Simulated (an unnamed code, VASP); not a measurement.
## One calculation of HC20, two programs

```
C H
1.0
     7.20155    0.00000    0.00000
    -3.31941    7.79078    0.00000
     0.00000    0.00000   22.79168
C H
40 2
Direct
  0.25011 0.16670 0.17550
  0.25011 0.66670 0.17550
  0.75011 0.16670 0.17550
  0.75011 0.66670 0.17550
  0.24989 0.33330 0.17550
  0.24989 0.83330 0.17550
  0.74989 0.33330 0.17550
  0.74989 0.83330 0.17550
  0.25011 0.41670 0.22913
  0.25011 0.91670 0.22913
  0.75011 0.41670 0.22913
  0.75011 0.91670 0.22913
  0.24989 0.08330 0.22913
  0.24989 0.58330 0.22913
  0.74989 0.08330 0.22913
  0.74989 0.58330 0.22913
  0.25005 0.16765 0.28273
  0.25005 0.66765 0.28273
  0.75005 0.16765 0.28273
  0.75005 0.66765 0.28273
  0.24995 0.33235 0.28273
  0.24995 0.83235 0.28273
  0.74995 0.33235 0.28273
  0.74995 0.83235 0.28273
  0.25006 0.41834 0.33654
  0.25006 0.91834 0.33654
  0.75006 0.41834 0.33654
  0.75006 0.91834 0.33654
  0.24994 0.08166 0.33654
  0.24994 0.58166 0.33654
  0.74994 0.08166 0.33654
  0.74994 0.58166 0.33654
  0.25019 0.17717 0.38574
  0.25019 0.67717 0.38574
  0.75019 0.17717 0.38574
  0.75019 0.67717 0.38574
  0.24981 0.32283 0.38574
  0.24981 0.82283 0.38574
  0.74981 0.32283 0.38574
  0.74981 0.82283 0.38574
  0.99981 0.19087 0.43357
  0.99981 0.45479 0.43357
```

Alike in both runs: task single point; functional LDA; k mesh 4 × 4 × 1; occupations gaussian, width 0.05 eV; no spin polarisation.

|  | VASP | unnamed code |
| --- | --- | --- |
| version | VASP 6.6.1 | unnamed code |
| potentials or method | VASP PAW LDA potentials, release 64 (C, H) | scalar-relativistic, plane waves, PAW |
| plane-wave cutoff (eV) | 520 | 420 |
| valence electrons in the cell | 162 | 162 |

The unnamed code gave:

* gap on the k mesh at the Fermi level (eV): 0.02
* least direct gap on the mesh (eV): 0.05
* rms of the force components (eV/Å): 1.994

**Question.** Which values does VASP return?

**Answer.** gap on the k mesh at the Fermi level (eV): 0.02; least direct gap on the mesh (eV): 0.05; rms of the force components (eV/Å): 1.990.

The unnamed code warns that its potentials were made for another functional, while VASP's fit it. LDA's correlation is that of Perdew and Zunger in VASP and of Perdew and Wang (1992) in the unnamed code. Atom by atom the forces differ by 0.029 eV/Å (rms over components).

Time and hardware:

- unnamed code: 87 s of wall time on 4 threads of an Arm Neoverse N1, started by `dft run input.yaml --threads 4 --pin off --max-ram 12288MiB --backend cpu --events-out ev --progress --plain --runs-dir out`.

Each time is that of a single run on a shared host, so it is rough. A run may also have computed things that aren't shown. The unnamed code was a development build.
